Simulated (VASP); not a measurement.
Crystal: Te2Os.

```
Os Te
1.0
     0.00000    3.35547    3.35547
     3.35547    0.00000    3.35547
     3.35547    3.35547    0.00000
Os Te
1 2
Direct
  0.00000 0.00000 0.00000
  0.25000 0.25000 0.25000
  0.75000 0.75000 0.75000
```

Base run:

| Property | Result |
| --- | --- |
| Program | VASP 6.6.1 |
| Functional | LDA |
| Potentials or basis | VASP PAW LDA potentials, release 64 (Os, Te) |
| Cutoff | 600 eV |
| k mesh | 5 × 5 × 5 |
| Occupations | gaussian, width 0.05 eV |
| Spin | collinear spin |
| Starting moments | [0.19, -0.02, -0.02] μB |
| Hubbard terms | Os d U = 3.0 eV |

Its results: pressure -13.0 GPa; site moments Os +0.23; Te -0.02 μB.

Problem. The run is repeated on the same cell with these changes: moments at the start from [0.19, -0.02, -0.02] to [2.0, 0.0, 0.0]; fixed moment from none to 2 μB. What comes out?

Solution. Pressure -7.9 GPa; site moments Os +1.82; Te +0.12 μB.

Caveats: the cell stands under tension; the U is typed as a test and isn't derived for this compound; a moment this small can come from the mesh or the smearing (at least some runs); the total moment is fixed, so each spin has its own Fermi level and the state may be an excited one (at least some runs).

Timing: of two timed runs behind this (LDA+U single point; inputs of 3 atoms), the shorter needed 65 s of wall time and the longer 2 min, on one MPI rank of Intel Xeon (Emerald Rapids) or Intel Xeon 8481C. Launch command: `mpirun -np 1 vasp_std > vasp.out`. The hosts were shared, so the times are rough.
